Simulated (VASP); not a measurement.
# TmI4 (Ccce) in VASP: single point with PBE

Aim: the single point of TmI4 with PBE.

Program: VASP 6.6.1. These are calculated values, not measurements. Logs are shortened: lines on timing, memory, paths and dates and some standing lists are left out, and cuts for length are marked.

**1. The cell of the first run**

The structure is orthorhombic, space group Ccce (No. 68). The conventional cell has a = 7.467 Å, b = 15.894 Å, c = 6.908 Å, α = 90.00°, β = 90.00°, γ = 90.00°. Tm (site symmetry 222) has 8 I at 3.02 to 3.35 Å within 4.0 Å. I (site symmetry 1) has 2 Tm at 3.02 to 3.35 Å and 6 I at 3.51 to 3.95 Å within 4.0 Å.

The cell was generated, and may not be a known phase.

**2. Single point, PBE**

Input file INCAR:

```
  PREC = Accurate
  ENCUT = 500
  EDIFF = 1E-6
  ISMEAR = 0
  SIGMA = 0.1
  LREAL = False
  LASPH = True
  NELM = 200
  ALGO = Normal
  ISIF = 2
  LWAVE = False
  LCHARG = True
  GGA = PE
  LELF = True
  LVHAR = True
  NBANDS = 48
  GGA_COMPAT = False
  LMAXMIX = 6
```

Input file KPOINTS:

```
regular mesh
0
Gamma
  4 4 4
```

Input file POSCAR:

```
TmI4
1.0
    3.7334048168     -7.9469728915      0.0000000000
    3.7334048168      7.9469728915      0.0000000000
    0.0000000000      0.0000000000      6.9082410036
Tm I
2 8
Direct
    0.5000000000      0.5000000000      0.0000000000
    0.0000000000      0.0000000000      0.5000000000
    0.9049803443      0.6808135371      0.1562838987
    0.0950196557      0.3191864629      0.1562838987
    0.1808135371      0.4049803443      0.6562838987
    0.8191864629      0.5950196557      0.6562838987
    0.4049803443      0.1808135371      0.3437161013
    0.5950196557      0.8191864629      0.3437161013
    0.3191864629      0.0950196557      0.8437161013
    0.6808135371      0.9049803443      0.8437161013
```

Potentials or basis: VASP PAW PBE potentials, release 64 (Tm_3, I), 4f in core.

Launch:

```sh
> cat potpaw_PBE.64/Tm_3/POTCAR potpaw_PBE.64/I/POTCAR > POTCAR
> mpirun -np 1 vasp_std > vasp.out
```

OUTCAR:

```text
PREC = Accurate
   ENCUT = 500
   EDIFF = 1E-6
   ISMEAR = 0
   LREAL = False
   LASPH = True
   NELM = 200
   ISIF = 2
   GGA = PE

 ion  position               nearest neighbor table
   1  0.500  0.500  0.000-   3 3.02   4 3.02   9 3.02  10 3.02   7 3.35   8 3.35   5 3.35   6 3.35

   2  0.000  0.000  0.500-   5 3.02   6 3.02   7 3.02   8 3.02   3 3.35   4 3.35   9 3.35  10 3.35

   3  0.905  0.681  0.156-   1 3.02   2 3.35   6 3.51   6 3.51
   4  0.095  0.319  0.156-   1 3.02   2 3.35   5 3.51   5 3.51
   5  0.181  0.405  0.656-   2 3.02   1 3.35   4 3.51   4 3.51
   6  0.819  0.595  0.656-   2 3.02   1 3.35   3 3.51   3 3.51
   7  0.405  0.181  0.344-   2 3.02   1 3.35   9 3.51   9 3.51
   8  0.595  0.819  0.344-   2 3.02   1 3.35  10 3.51  10 3.51
   9  0.319  0.095  0.844-   1 3.02   2 3.35   7 3.51   7 3.51
  10  0.681  0.905  0.844-   1 3.02   2 3.35   8 3.51   8 3.51

  LATTYP: Found a base centered orthorhombic cell.
 ALAT       =     7.4668096336
 B/A-ratio  =     2.1286126958
 C/A-ratio  =     0.9251931337

  Lattice vectors:

 A1 = (   3.7334048168,  -7.9469728915,   0.0000000000)
 A2 = (   3.7334048168,   7.9469728915,   0.0000000000)
 A3 = (   0.0000000000,   0.0000000000,   6.9082410036)

Analysis of symmetry for initial positions (statically):
=====================================================================
 Subroutine PRICEL returns:
 Original cell was already a primitive cell.

 Routine SETGRP: Setting up the symmetry group for a
 base centered orthorhombic supercell.

 Subroutine GETGRP returns: Found  8 space group operations
 (whereof  4 operations were pure point group operations)
 out of a pool of  8 trial point group operations.

The static configuration has the point symmetry D_2 .
 The point group associated with its full space group is D_2h.

Analysis of symmetry for dynamics (positions and initial velocities):
=====================================================================
 Subroutine PRICEL returns:
 Original cell was already a primitive cell.

 Routine SETGRP: Setting up the symmetry group for a
 base centered orthorhombic supercell.

 Subroutine GETGRP returns: Found  8 space group operations
 (whereof  4 operations were pure point group operations)
 out of a pool of  8 trial point group operations.

The dynamic configuration has the point symmetry D_2 .
 The point group associated with its full space group is D_2h.

 Subroutine INISYM returns: Found  8 space group operations
 (whereof  4 operations are pure point group operations),
 and found     1 'primitive' translations

----------------------------------------------------------------------------------------

                                     Primitive cell

  volume of cell :     409.9249

  direct lattice vectors                    reciprocal lattice vectors
     3.733404817 -7.946972891  0.000000000     0.133926007 -0.062917039  0.000000000
     3.733404817  7.946972891  0.000000000     0.133926007  0.062917039  0.000000000
     0.000000000  0.000000000  6.908241004     0.000000000  0.000000000  0.144754649

  length of vectors
     8.780244283  8.780244283  6.908241004     0.147968676  0.147968676  0.144754649

  position of ions in fractional coordinates (direct lattice)
     0.500000000  0.500000000  0.000000000
     0.000000000  0.000000000  0.500000000
     0.904980344  0.680813537  0.156283899
     0.095019656  0.319186463  0.156283899
     0.180813537  0.404980344  0.656283899
     0.819186463  0.595019656  0.656283899
     0.404980344  0.180813537  0.343716101
     0.595019656  0.819186463  0.343716101
     0.319186463  0.095019656  0.843716101
     0.680813537  0.904980344  0.843716101

  ion indices of the primitive-cell ions
   primitive index   ion index
                 1           1
                 2           2
                 3           3
                 4           4
                 5           5
                 6           6
                 7           7
                 8           8
                 9           9
                10          10

----------------------------------------------------------------------------------------

 KPOINTS: regular mesh

Automatic generation of k-mesh.
 Grid dimensions read from file:
 generate k-points for:    4    4    4

 Generating k-lattice:

  Cartesian coordinates                     Fractional coordinates (reciprocal lattice)
     0.033481502 -0.015729260  0.000000000     0.250000000  0.000000000  0.000000000
     0.033481502  0.015729260  0.000000000     0.000000000  0.250000000  0.000000000
     0.000000000  0.000000000  0.036188662     0.000000000  0.000000000  0.250000000

  Length of vectors
     0.036992169  0.036992169  0.036188662

  Shift w.r.t. Gamma in fractional coordinates (k-lattice)
     0.000000000  0.000000000  0.000000000

 Subroutine IBZKPT returns following result:
 ===========================================

 Found     21 irreducible k-points:

 Following reciprocal coordinates:
            Coordinates               Weight
  0.000000  0.000000  0.000000      1.000000
  0.250000  0.000000  0.000000      4.000000
  0.500000  0.000000  0.000000      2.000000
  0.250000  0.250000  0.000000      2.000000
  0.500000  0.250000  0.000000      4.000000
 -0.250000  0.250000  0.000000      2.000000
[... 13 lines left out ...]
 -0.250000  0.250000  0.500000      2.000000
  0.500000  0.500000  0.500000      1.000000
   k-points           NKPTS =     21   k-points in BZ     NKDIM =     21   number of bands    NBANDS=     48
   number of dos      NEDOS =    301   number of ions     NIONS =     10
   total plane-waves  NPLWV = 204800
   dimension x,y,z NGX =    64 NGY =   64 NGZ =   50
   dimension x,y,z NGXF=   128 NGYF=  128 NGZF=  100
   ions per type =               2   8
   NGX,Y,Z   is equivalent  to a cutoff of  12.12, 12.12, 12.03 a.u.
   NGXF,Y,Z  is equivalent  to a cutoff of  24.24, 24.24, 24.06 a.u.
 SYSTEM =  unknown system
   PREC   = accura    normal or accurate (medium, high low for compatibility)
   ISTART =      0    job   : 0-new  1-cont  2-samecut
   ICHARG =      2    charge: 1-file 2-atom 10-const
   ISPIN  =      1    spin polarized calculation?
   LNONCOLLINEAR =      F non collinear calculations
   LSORBIT =      F    spin-orbit coupling
   LASPH  =      T    aspherical Exc in radial PAW
   ENCUT  =  500.0 eV  36.75 Ry    6.06 a.u.  16.01 16.01 12.60*2*pi/ulx,y,z
   NELM   =    200;   NELMIN=  2; NELMDL= -5     # of ELM steps
   EDIFF  = 0.1E-05   stopping-criterion for ELM
   LREAL  =      F    real-space projection
   EDIFFG = 0.1E-04   stopping-criterion for IOM
   NSW    =      0    number of steps for IOM
   IBRION =     -1    ionic relax: 0-MD 1-quasi-New 2-CG
   NFREE  =      0    steps in history (QN), initial steepest desc. (CG)
   ISIF   =      2    stress and relaxation
   ISYM   =      2    0-nonsym 1-usesym 2-fastsym
   POTIM  = 0.5000    time-step for ionic-motion
   TEBEG  =    0.0;   TEEND  =   0.0 temperature during run
   PSTRESS=    0.0 pullay stress
   NELECT =      74.0000    total number of electrons
   NUPDOWN=      -1.0000    fix difference up-down
   EMIN   =  10.00;   EMAX   =-10.00  energy-range for DOS
   EFERMI =   0.00;   METHOD = LEGACY
   ISMEAR =     0;   SIGMA  =   0.10  broadening in eV -4-tet -1-fermi 0-gaus
   EFERMI_NEDOS =   21; number of points for ismear=-14 and -15
   IALGO  =     38    algorithm
   IMIX   =      4    mixing-type and parameters
     AMIX     =   0.40;   BMIX     =  1.00
     AMIX_MAG =   1.60;   BMIX_MAG =  1.00
  volume/ion in A,a.u.               =      40.99       276.63
  Fermi-wavevector in a.u.,A,eV,Ry     =   0.925232  1.748435 11.647325  0.856054
  Thomas-Fermi vector in A             =   2.051064
   LORBIT       =      0    0 simple, 1 ext, 2 COOP (PROOUT), +10 PAW based schemes
   GGA     = PE    functional components
   LHFCALC =     F    Hartree Fock is set to
   AEXX    =    0.0000 exact exchange contribution
   IVDW    =     0    specifies the selected vdW correction
   LEPSILON=     F    determine dielectric tensor
   LRPA    =     F    only Hartree local field effects (RPA)
 non-spin polarized calculation
 Gauss-broadening in eV      SIGMA  =   0.10
  energy-cutoff  :      500.00
  volume of cell :      409.92
 maximum number of plane-waves:     10458
   NGX = 33   NGY = 33   NGZ = 25

 number of electron      74.0000006 magnetization

 Free energy of the ion-electron system (eV)
  ---------------------------------------------------
  ext. energy  EPLUGINS =         0.00000000
  ---------------------------------------------------
  free energy    TOTEN  =       -30.32659854 eV

  energy without entropy =      -30.29993260  energy(sigma->0) =      -30.31326557

 E-fermi :   2.5208     XC(G=0):  -8.0355

 val. band max:        2.5129881207   @ k =   0.2500   0.2500   0.0000
 cond. band min:       2.5480372824   @ k =   0.0000   0.0000   0.2500
 fundamental gap:      0.0350491617
 Fermi energy:         2.5207687822

 k-point     1 :       0.0000    0.0000    0.0000
  band No.  band energies     occupation
      1     -23.2409      2.00000
      2     -23.2373      2.00000
      3     -23.2257      2.00000
      4     -23.2186      2.00000
      5     -23.1572      2.00000
      6     -23.1479      2.00000
[... 40 lines left out ...]
     47       6.5118      0.00000
     48       6.6638      0.00000

 k-point     2 :       0.2500    0.0000    0.0000
  band No.  band energies     occupation
      1     -23.2404      2.00000
      2     -23.2378      2.00000
      3     -23.2246      2.00000
      4     -23.2196      2.00000
      5     -23.1559      2.00000
      6     -23.1493      2.00000
[... 40 lines left out ...]
     47       6.6115      0.00000
     48       6.7216      0.00000

 k-point     3 :       0.5000    0.0000    0.0000
  band No.  band energies     occupation
      1     -23.2391      2.00000
      2     -23.2391      2.00000
      3     -23.2221      2.00000
      4     -23.2221      2.00000
      5     -23.1526      2.00000
      6     -23.1526      2.00000
[... 40 lines left out ...]
     47       6.6078      0.00000
     48       6.6082      0.00000

 k-point     4 :       0.2500    0.2500    0.0000
  band No.  band energies     occupation
      1     -23.2391      2.00000
      2     -23.2391      2.00000
      3     -23.2221      2.00000
      4     -23.2221      2.00000
      5     -23.1526      2.00000
      6     -23.1526      2.00000
[... 805 lines left out ...]
     47       6.9706      0.00000
     48       7.1413      0.00000

 k-point    20 :      -0.2500    0.2500    0.5000
  band No.  band energies     occupation
      1     -23.2391      2.00000
      2     -23.2391      2.00000
      3     -23.2222      2.00000
      4     -23.2222      2.00000
      5     -23.1526      2.00000
      6     -23.1526      2.00000
[... 40 lines left out ...]
     47       6.8830      0.00000
     48       6.8862      0.00000

 k-point    21 :       0.5000    0.5000    0.5000
  band No.  band energies     occupation
      1     -23.2391      2.00000
      2     -23.2391      2.00000
      3     -23.2222      2.00000
      4     -23.2222      2.00000
      5     -23.1526      2.00000
      6     -23.1526      2.00000
[... 40 lines left out ...]
     47       6.7854      0.00000
     48       6.7855      0.00000

------------------------ aborting loop because EDIFF is reached ----------------------------------------

  FORCE on cell =-STRESS in cart. coord.  units (eV):
  Direction    XX          YY          ZZ          XY          YZ          ZX
  --------------------------------------------------------------------------------------
  -------------------------------------------------------------------------------------
  Total        0.0780558      1.0493268      2.1074107      0.0000000      0.0000000      0.0000000
  in kB        0.3050786      4.1012576      8.2367423      0.0000000      0.0000000      0.0000000
  external PRESSURE =       4.2143595 kB  Pullay stress =       0.0000000 kB

 VOLUME and BASIS-vectors are now :
 -----------------------------------------------------------------------------
  energy-cutoff  :      500.00
  volume of cell :      409.92
      direct lattice vectors                 reciprocal lattice vectors
     3.733404817 -7.946972891  0.000000000     0.133926007 -0.062917039  0.000000000
     3.733404817  7.946972891  0.000000000     0.133926007  0.062917039  0.000000000
     0.000000000  0.000000000  6.908241004     0.000000000  0.000000000  0.144754649

 POSITION                                       TOTAL-FORCE (eV/Angst)
 -----------------------------------------------------------------------------------
      3.73340      0.00000      0.00000        -0.000000     -0.000000      0.000000
      0.00000      0.00000      3.45412        -0.000000     -0.000000      0.000000
      5.92041     -1.78145      1.07965         0.013211      0.006589      0.027204
      1.54640      1.78145      1.07965        -0.013211     -0.006589      0.027204
      2.18701      1.78145      4.53377         0.013211     -0.006589      0.027204
      5.27980     -1.78145      4.53377        -0.013211      0.006589      0.027204
      2.18701     -1.78145      2.37447         0.013211      0.006589     -0.027204
      5.27980      1.78145      2.37447        -0.013211     -0.006589     -0.027204
      1.54640     -1.78145      5.82859        -0.013211      0.006589     -0.027204
      5.92041      1.78145      5.82859         0.013211     -0.006589     -0.027204
 -----------------------------------------------------------------------------------
    total drift:                                0.000000     -0.000000      0.000000

  FREE ENERGIE OF THE ION-ELECTRON SYSTEM (eV)
  ---------------------------------------------------
  free  energy   TOTEN  =       -30.3265985393 eV

  energy  without entropy=      -30.2999325983  energy(sigma->0) =      -30.31326557
```

Run time: 5.3 min. Hardware: 1 thread of AMD EPYC 9R45 (Zen 5), shared host; peak memory 0.63 GiB.

What came out:

* Free energy: -30.3266 eV
* Pressure: 0.4 GPa
* Largest force: 0.031 eV/Å
* Band gap on the k mesh: zero (bands 37 and 38 overlap by 1.26 eV)

Forces on the atoms (eV/Å):
```
Tm   0.000  0.000  0.000
Tm   0.000  0.000  0.000
I    0.013  0.007  0.027
I   -0.013 -0.007  0.027
I    0.013 -0.007  0.027
I   -0.013  0.007  0.027
I    0.013  0.007 -0.027
I   -0.013 -0.007 -0.027
I   -0.013  0.007 -0.027
I    0.013 -0.007 -0.027
```

Caveat: spin-orbit coupling is left out, which moves the levels of the heavy elements; the 4f electrons are frozen in the core, so they carry no moment and show no levels; the run has no spin polarisation.

The gap in the log of VASP goes by the Fermi energy; the results here count the filled bands.